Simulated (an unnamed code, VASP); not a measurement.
# Two plane-wave programs on Ga2O3

Contents of INCAR:

```
SYSTEM = Ga2O3
PREC     = Accurate       ! precision mode
ENCUT    = 520            ! plane-wave cutoff, eV
EDIFF    = 1E-7           ! SCF threshold, eV
ISMEAR   = 0              ! smearing method
SIGMA    = 0.05           ! smearing width, eV
LREAL    = Auto         
LASPH    = .True.         ! aspherical terms in the spheres
NELM     = 80             ! most SCF steps
ALGO     = Normal         ! electronic algorithm
ISIF     = 2              ! what is computed and relaxed
LWAVE    = .False.        ! write WAVECAR
LCHARG   = .True.         ! write CHGCAR
GGA      = PE             ! functional
LELF     = .True.         ! ELF
LVHAR    = .True.       
NBANDS   = 202            ! bands
```

Contents of KPOINTS:

```
Automatic mesh
0
Gamma
  3 3 3
  0 0 0
```

The input POSCAR:

```
Ga2O3
1.0
   -4.9973980000     -2.8852490000      4.4835500000
    4.9973980000     -2.8852490000      4.4835500000
    0.0000000000      5.7704990000      4.4835500000
Ga O
16 24
Direct
    0.8555860000      0.3555860000      0.3555860000
    0.3555860000      0.8555860000      0.3555860000
    0.3555860000      0.3555860000      0.8555860000
    0.8555860000      0.8555860000      0.8555860000
    0.6444140000      0.1444140000      0.1444140000
    0.1444140000      0.6444140000      0.1444140000
    0.1444140000      0.1444140000      0.6444140000
    0.6444140000      0.6444140000      0.6444140000
    0.1444140000      0.1444140000      0.1444140000
    0.6444140000      0.6444140000      0.1444140000
    0.6444140000      0.1444140000      0.6444140000
    0.1444140000      0.6444140000      0.6444140000
    0.3555860000      0.3555860000      0.3555860000
    0.8555860000      0.8555860000      0.3555860000
    0.8555860000      0.3555860000      0.8555860000
    0.3555860000      0.8555860000      0.8555860000
    0.7500000000      0.4015840000      0.0984160000
    0.2500000000      0.9015840000      0.0984160000
    0.2500000000      0.4015840000      0.5984160000
    0.7500000000      0.9015840000      0.5984160000
    0.9015840000      0.0984160000      0.2500000000
    0.4015840000      0.5984160000      0.2500000000
    0.4015840000      0.0984160000      0.7500000000
    0.9015840000      0.5984160000      0.7500000000
    0.5984160000      0.2500000000      0.4015840000
    0.0984160000      0.7500000000      0.4015840000
    0.0984160000      0.2500000000      0.9015840000
    0.5984160000      0.7500000000      0.9015840000
    0.2500000000      0.0984160000      0.4015840000
    0.7500000000      0.5984160000      0.4015840000
    0.7500000000      0.0984160000      0.9015840000
    0.2500000000      0.5984160000      0.9015840000
    0.4015840000      0.2500000000      0.0984160000
    0.9015840000      0.7500000000      0.0984160000
    0.9015840000      0.2500000000      0.5984160000
    0.4015840000      0.7500000000      0.5984160000
    0.0984160000      0.4015840000      0.2500000000
    0.5984160000      0.9015840000      0.2500000000
    0.5984160000      0.4015840000      0.7500000000
    0.0984160000      0.9015840000      0.7500000000
```

Input for the unnamed code:

```yaml
crystal:
  lattice:
    - [-4.997398, -2.885249, 4.48355]
    - [4.997398, -2.885249, 4.48355]
    - [0.0, 5.770499, 4.48355]
  atoms:
    - { symbol: Ga, position: [0.855586, 0.355586, 0.355586] }
    - { symbol: Ga, position: [0.355586, 0.855586, 0.355586] }
    - { symbol: Ga, position: [0.355586, 0.355586, 0.855586] }
    - { symbol: Ga, position: [0.855586, 0.855586, 0.855586] }
    - { symbol: Ga, position: [0.644414, 0.144414, 0.144414] }
    - { symbol: Ga, position: [0.144414, 0.644414, 0.144414] }
    - { symbol: Ga, position: [0.144414, 0.144414, 0.644414] }
    - { symbol: Ga, position: [0.644414, 0.644414, 0.644414] }
    - { symbol: Ga, position: [0.144414, 0.144414, 0.144414] }
    - { symbol: Ga, position: [0.644414, 0.644414, 0.144414] }
    - { symbol: Ga, position: [0.644414, 0.144414, 0.644414] }
    - { symbol: Ga, position: [0.144414, 0.644414, 0.644414] }
    - { symbol: Ga, position: [0.355586, 0.355586, 0.355586] }
    - { symbol: Ga, position: [0.855586, 0.855586, 0.355586] }
    - { symbol: Ga, position: [0.855586, 0.355586, 0.855586] }
    - { symbol: Ga, position: [0.355586, 0.855586, 0.855586] }
    - { symbol: O, position: [0.75, 0.401584, 0.098416] }
    - { symbol: O, position: [0.25, 0.901584, 0.098416] }
    - { symbol: O, position: [0.25, 0.401584, 0.598416] }
    - { symbol: O, position: [0.75, 0.901584, 0.598416] }
    - { symbol: O, position: [0.901584, 0.098416, 0.25] }
    - { symbol: O, position: [0.401584, 0.598416, 0.25] }
    - { symbol: O, position: [0.401584, 0.098416, 0.75] }
    - { symbol: O, position: [0.901584, 0.598416, 0.75] }
    - { symbol: O, position: [0.598416, 0.25, 0.401584] }
    - { symbol: O, position: [0.098416, 0.75, 0.401584] }
    - { symbol: O, position: [0.098416, 0.25, 0.901584] }
    - { symbol: O, position: [0.598416, 0.75, 0.901584] }
    - { symbol: O, position: [0.25, 0.098416, 0.401584] }
    - { symbol: O, position: [0.75, 0.598416, 0.401584] }
    - { symbol: O, position: [0.75, 0.098416, 0.901584] }
    - { symbol: O, position: [0.25, 0.598416, 0.901584] }
    - { symbol: O, position: [0.401584, 0.25, 0.098416] }
    - { symbol: O, position: [0.901584, 0.75, 0.098416] }
    - { symbol: O, position: [0.901584, 0.25, 0.598416] }
    - { symbol: O, position: [0.401584, 0.75, 0.598416] }
    - { symbol: O, position: [0.098416, 0.401584, 0.25] }
    - { symbol: O, position: [0.598416, 0.901584, 0.25] }
    - { symbol: O, position: [0.598416, 0.401584, 0.75] }
    - { symbol: O, position: [0.098416, 0.901584, 0.75] }
basis:
  ecutwfc: 420
  fft_grid_basis: typed
kpoints:
  mp_grid: { grid: [3, 3, 3] }
hamiltonian:
  xc: pbe
  pseudopotentials: { kind: paw }
scf:
  occupations: { method: gaussian, width: 0.05 }
output:
  forces: true
  stress: false
  eigenvalues: true
  bader: false
  write_density: true
  volumetric_format: npy
```

Alike in both runs: task single point; functional PBE; k mesh 3 × 3 × 3; occupations gaussian, width 0.05 eV; no spin polarisation.

```csv
,VASP,unnamed code
version,VASP 6.6.1,unnamed code
potentials or method,"VASP PAW PBE potentials, release 64 (Ga_d, O)","scalar-relativistic, plane waves, PAW"
plane-wave cutoff (eV),520,420
valence electrons in the cell,352,352
```

|  | VASP | unnamed code | unnamed code less VASP |
| --- | --- | --- | --- |
| gap on the k mesh at the Fermi level (eV) | 2.78 | 2.79 | +0.008 |
| rms of the force components (eV/Å) | 0.023 | 0.018 | -0.0053 |

Atom by atom the forces differ by 0.005 eV/Å (rms over components). With one functional, cell and mesh, what is left measures potentials, basis and numerics.

Run times:

|  | unnamed code | VASP |
| --- | --- | --- |
| wall time | 8.8 s | not given |
| run on | 4 threads | 1 core |
| processor | Arm Neoverse V2 | Intel Xeon Platinum 8259CL (Skylake/Cascade Lake) |
| launch command | `dft run input.yaml --threads 4 --pin off --max-ram 10240MiB --backend cpu --events-out ev --progress --plain --runs-dir out` | `mpirun -np 1 vasp_std > vasp.out` |

Each run was timed once on a shared host, so it is rough. A run may also have computed things that aren't shown. The unnamed code was a development build. These times show the scale of the cost.
